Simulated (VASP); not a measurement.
# YHf (P4/mmm) in VASP: single point with LDA

Aim: the single point of YHf with LDA.

All numbers are computed with VASP 6.6.1; they aren't measurements. Logs are shortened: lines on timing, memory, paths and dates and some standing lists are left out, and cuts for length are marked.

### Step 1. The cell of the first run

The structure is tetragonal, space group P4/mmm (No. 123). The conventional cell has a = 3.220 Å, b = 3.220 Å, c = 4.686 Å, α = 90.00°, β = 90.00°, γ = 90.00°. Hf (site symmetry 4/mmm) has 4 Hf at 3.22 Å and 8 Y at 3.27 Å within 4.2 Å. Within 4.2 Å of Y (site symmetry 4/mmm) lie 4 Y at 3.22 Å and 8 Hf at 3.27 Å.

### Step 2. Single point, LDA

File INCAR:

```
SYSTEM = YHf
PREC = Accurate ; ENCUT = 500
EDIFF = 1E-6 ; ISMEAR = -1
SIGMA = 0.05 ; LREAL = .False.
LASPH = .True. ; NELM = 120
ALGO = Normal ; ISIF = 2
LWAVE = .False. ; LCHARG = .False.
GGA = CA ; NBANDS = 29
GGA_COMPAT = .False.
```

File KPOINTS:

```
regular mesh
0
Gamma
  5 5 5
  0 0 0
```

File POSCAR:

```
YHf
1.0
    4.6855843934      0.0000000000      0.0000000000
    0.0000000000      4.5541550616      0.0000000000
    0.0000000000      0.0000000000      4.5541550616
Hf Y
2 2
Direct
    0.0000000000      0.0000000000      0.0000000000
    0.0000000000      0.5000000000      0.5000000000
    0.5000000000      0.0000000000      0.5000000000
    0.5000000000      0.5000000000      0.0000000000
```

Potentials or basis: VASP PAW LDA potentials, release 64 (Hf_pv, Y_sv).

Run with:

```sh
$ cat potpaw_LDA.64/Hf_pv/POTCAR potpaw_LDA.64/Y_sv/POTCAR > POTCAR
$ mpirun -np 1 vasp_std > vasp.out
```

OUTCAR:

```text
SYSTEM = YHf
   PREC = Accurate
   ENCUT = 500
   EDIFF = 1E-6
   ISMEAR = -1
   LREAL = .False.
   LASPH = .True.
   NELM = 120
   ISIF = 2
   GGA = CA

 ion  position               nearest neighbor table
   1  0.000  0.000  0.000-   2 3.22   2 3.22   2 3.22   2 3.22   3 3.27   4 3.27   4 3.27   3 3.27
                             3 3.27   4 3.27   3 3.27   4 3.27
   2  0.000  0.500  0.500-   1 3.22   1 3.22   1 3.22   1 3.22   4 3.27   4 3.27   3 3.27   3 3.27
                             3 3.27   4 3.27   4 3.27   3 3.27
   3  0.500  0.000  0.500-   4 3.22   4 3.22   4 3.22   4 3.22   2 3.27   2 3.27   1 3.27   1 3.27
                             1 3.27   2 3.27   1 3.27   2 3.27
   4  0.500  0.500  0.000-   3 3.22   3 3.22   3 3.22   3 3.22   2 3.27   1 3.27   1 3.27   2 3.27
                             1 3.27   2 3.27   2 3.27   1 3.27
[... 7 lines left out ...]
 A1 = (   0.0000000000,   4.5541550616,   0.0000000000)
 A2 = (   0.0000000000,   0.0000000000,   4.5541550616)
 A3 = (   4.6855843934,   0.0000000000,   0.0000000000)

Analysis of symmetry for initial positions (statically):
=====================================================================
 Subroutine PRICEL returns following result:

  LATTYP: Found a simple tetragonal cell.
 ALAT       =     3.2202739266
 C/A-ratio  =     1.4550266531

  Lattice vectors:

 A1 = (   0.0000000000,   2.2770775308,  -2.2770775308)
 A2 = (   0.0000000000,   2.2770775308,   2.2770775308)
 A3 = (   4.6855843934,   0.0000000000,   0.0000000000)

   2 primitive cells build up your supercell.

 Routine SETGRP: Setting up the symmetry group for a
 simple tetragonal supercell.

 Subroutine GETGRP returns: Found 16 space group operations
 (whereof 16 operations were pure point group operations)
 out of a pool of 16 trial point group operations.

The static configuration has the point symmetry D_4h.

Analysis of symmetry for dynamics (positions and initial velocities):
=====================================================================
 Subroutine PRICEL returns following result:

  LATTYP: Found a simple tetragonal cell.
 ALAT       =     3.2202739266
 C/A-ratio  =     1.4550266531

  Lattice vectors:

 A1 = (   0.0000000000,   2.2770775308,  -2.2770775308)
 A2 = (   0.0000000000,   2.2770775308,   2.2770775308)
 A3 = (   4.6855843934,   0.0000000000,   0.0000000000)

   2 primitive cells build up your supercell.

 Routine SETGRP: Setting up the symmetry group for a
 simple tetragonal supercell.

 Subroutine GETGRP returns: Found 16 space group operations
 (whereof 16 operations were pure point group operations)
[... 95 lines left out ...]
   EDIFF  = 0.1E-05   stopping-criterion for ELM
   LREAL  =      F    real-space projection
   EDIFFG = 0.1E-04   stopping-criterion for IOM
   NSW    =      0    number of steps for IOM
   IBRION =     -1    ionic relax: 0-MD 1-quasi-New 2-CG
   NFREE  =      0    steps in history (QN), initial steepest desc. (CG)
   ISIF   =      2    stress and relaxation
   ISYM   =      2    0-nonsym 1-usesym 2-fastsym
   POTIM  = 0.5000    time-step for ionic-motion
   TEBEG  =    0.0;   TEEND  =   0.0 temperature during run
   PSTRESS=    0.0 pullay stress
   NELECT =      42.0000    total number of electrons
   NUPDOWN=      -1.0000    fix difference up-down
   EMIN   =  10.00;   EMAX   =-10.00  energy-range for DOS
   EFERMI =   0.00;   METHOD = LEGACY
   ISMEAR =    -1;   SIGMA  =   0.05  broadening in eV -4-tet -1-fermi 0-gaus
   EFERMI_NEDOS =   21; number of points for ismear=-14 and -15
   IALGO  =     38    algorithm
   IMIX   =      4    mixing-type and parameters
     AMIX     =   0.40;   BMIX     =  1.00
     AMIX_MAG =   1.60;   BMIX_MAG =  1.00
  volume/ion in A,a.u.               =      24.30       163.95
  Fermi-wavevector in a.u.,A,eV,Ry     =   1.237746  2.339000 20.844325  1.532015
  Thomas-Fermi vector in A             =   2.372300
   LORBIT       =      0    0 simple, 1 ext, 2 COOP (PROOUT), +10 PAW based schemes
   GGA     = CA    functional components
   LHFCALC =     F    Hartree Fock is set to
   AEXX    =    0.0000 exact exchange contribution
   IVDW    =     0    specifies the selected vdW correction
   LEPSILON=     F    determine dielectric tensor
   LRPA    =     F    only Hartree local field effects (RPA)
 non-spin polarized calculation
  energy-cutoff  :      500.00
  volume of cell :       97.18
 maximum number of plane-waves:      2493
 NGX is ok and might be reduce to    36

 number of electron      42.0000001 magnetization

 Free energy of the ion-electron system (eV)
  ---------------------------------------------------
  ext. energy  EPLUGINS =         0.00000000
  ---------------------------------------------------
  free energy    TOTEN  =       -34.51999464 eV

  energy without entropy =      -34.46958402  energy(sigma->0) =      -34.49478933

 E-fermi :   4.3074     XC(G=0): -10.9920

 val. band max:        4.2708281340   @ k =   0.0000   0.4000   0.2000
 cond. band min:       4.3253180332   @ k =   0.4000   0.2000   0.0000
 fundamental gap:      0.0544898992
 Fermi energy:         4.3074477782

 k-point     1 :       0.0000    0.0000    0.0000
  band No.  band energies     occupation
      1     -37.4543      2.00000
      2     -37.2889      2.00000
      3     -26.2448      2.00000
      4     -26.2448      2.00000
      5     -26.2067      2.00000
      6     -26.1139      2.00000
[... 565 lines left out ...]
     28       5.9353      0.00000
     29       6.1080      0.00000

------------------------ aborting loop because EDIFF is reached ----------------------------------------

  FORCE on cell =-STRESS in cart. coord.  units (eV):
  Direction    XX          YY          ZZ          XY          YZ          ZX
  --------------------------------------------------------------------------------------
  -------------------------------------------------------------------------------------
  Total       -0.0672376     -0.0701545     -0.0701545     -0.0000000      0.0000000      0.0000000
  in kB       -1.1085193     -1.1566088     -1.1566088     -0.0000000      0.0000000      0.0000000
  external PRESSURE =      -1.1405790 kB  Pullay stress =       0.0000000 kB

 VOLUME and BASIS-vectors are now :
 -----------------------------------------------------------------------------
  energy-cutoff  :      500.00
  volume of cell :       97.18
      direct lattice vectors                 reciprocal lattice vectors
     4.685584393  0.000000000  0.000000000     0.213420550  0.000000000  0.000000000
     0.000000000  4.554155062  0.000000000     0.000000000  0.219579700  0.000000000
     0.000000000  0.000000000  4.554155062     0.000000000  0.000000000  0.219579700

 POSITION                                       TOTAL-FORCE (eV/Angst)
 -----------------------------------------------------------------------------------
      0.00000      0.00000      0.00000         0.000000      0.000000     -0.000000
      0.00000      2.27708      2.27708         0.000000      0.000000     -0.000000
      2.34279      0.00000      2.27708        -0.000000     -0.000000      0.000000
      2.34279      2.27708      0.00000        -0.000000     -0.000000      0.000000
 -----------------------------------------------------------------------------------
    total drift:                                0.000000      0.000000      0.000000

  FREE ENERGIE OF THE ION-ELECTRON SYSTEM (eV)
  ---------------------------------------------------
  free  energy   TOTEN  =       -34.5199946370 eV

  energy  without entropy=      -34.4695840209  energy(sigma->0) =      -34.49478933
```

Wall time 62 s (1 thread of Intel Xeon 8481C, shared host); peak memory 0.2 GiB.

What came out:

```
Free energy            : -34.5200 eV
Pressure               : -0.1 GPa
Band gap on the k mesh : zero (bands 21 and 22 overlap by 0.70 eV)
```

Caveat: spin-orbit coupling is left out, which moves the levels of the heavy elements.

The gap in the log of VASP goes by the Fermi energy; the results here count the filled bands.